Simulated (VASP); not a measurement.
A run of VASP 6.6.1:

The input INCAR:

```
PREC     = Accurate       # precision mode
ENCUT    = 520            # plane-wave cutoff, eV
EDIFF    = 1E-6           # SCF threshold, eV
ISMEAR   = 0              # smearing method
SIGMA    = 0.02           # smearing width, eV
LREAL    = Auto         
LASPH    = T              # aspherical terms in the spheres
NELM     = 60             # most SCF steps
ALGO     = Normal         # electronic algorithm
ISIF     = 2              # what is computed and relaxed
LWAVE    = F              # write WAVECAR
LCHARG   = F              # write CHGCAR
GGA      = PE             # functional
IVDW     = 12             # dispersion correction
NELECT   = 120.0        
NBANDS   = 78             # bands
```

KPOINTS

```
Automatic mesh
0
Gamma
  3 3 3
```

The input POSCAR:

```
Si8NO14
1.0
   -4.1246000000     -4.1246000000      0.0000000000
    4.1246000000     -4.1246000000      0.0000000000
    0.0000000000      0.0000000000      5.2948000000
Si O N
8 14 1
Direct
    0.5000000000      0.4981854706     -0.0017019499
    0.0000000000      0.5219406425      0.2500000000
    0.5000000000      0.4981854706      0.5017019499
    0.0000000000      0.4499636341      0.7500000000
    0.0000000000      0.0237326118      0.0183653295
    0.5000000000     -0.0113842599      0.2500000000
    0.0000000000      0.0237326118      0.4816346705
    0.5000000000     -0.0051244614      0.7500000000
    0.1911569941      0.5155277475     -0.0075708179
    0.0000000000      0.2179058176      0.2500000000
    0.8088430059      0.5155277475     -0.0075708179
    0.0000000000      0.8182900017      0.2500000000
    0.1911569941      0.5155277475      0.5075708179
    0.8088430059      0.5155277475      0.5075708179
    0.6988655251     -0.0117320054      0.0008606836
    0.5000000000      0.6878326690      0.2500000000
    0.3011344749     -0.0117320054      0.0008606836
    0.5000000000      0.2987319005      0.2500000000
    0.6988655251     -0.0117320054      0.4991393164
    0.5000000000      0.6932732572      0.7500000000
    0.3011344749     -0.0117320054      0.4991393164
    0.5000000000      0.2998210739      0.7500000000
    0.0000000000      1.1640305916      0.7500000000
```

Potentials or basis: VASP PAW PBE potentials, release 64 (Si, O, N).

Command:

```bash
$ cat potpaw_PBE.64/Si/POTCAR potpaw_PBE.64/O/POTCAR potpaw_PBE.64/N/POTCAR > POTCAR
$ mpirun -np 1 vasp_std > vasp.out
```

Hardware: 1 thread of Oxide Virtual Turin-like Processor, on a shared host.

Q: How long does it take, and how much memory?

A: Run time: 4.5 min on 1 thread of Oxide Virtual Turin-like Processor, with other jobs on the host, peak memory 0.28 GiB. Counts: scf iterations 15, k points 8.
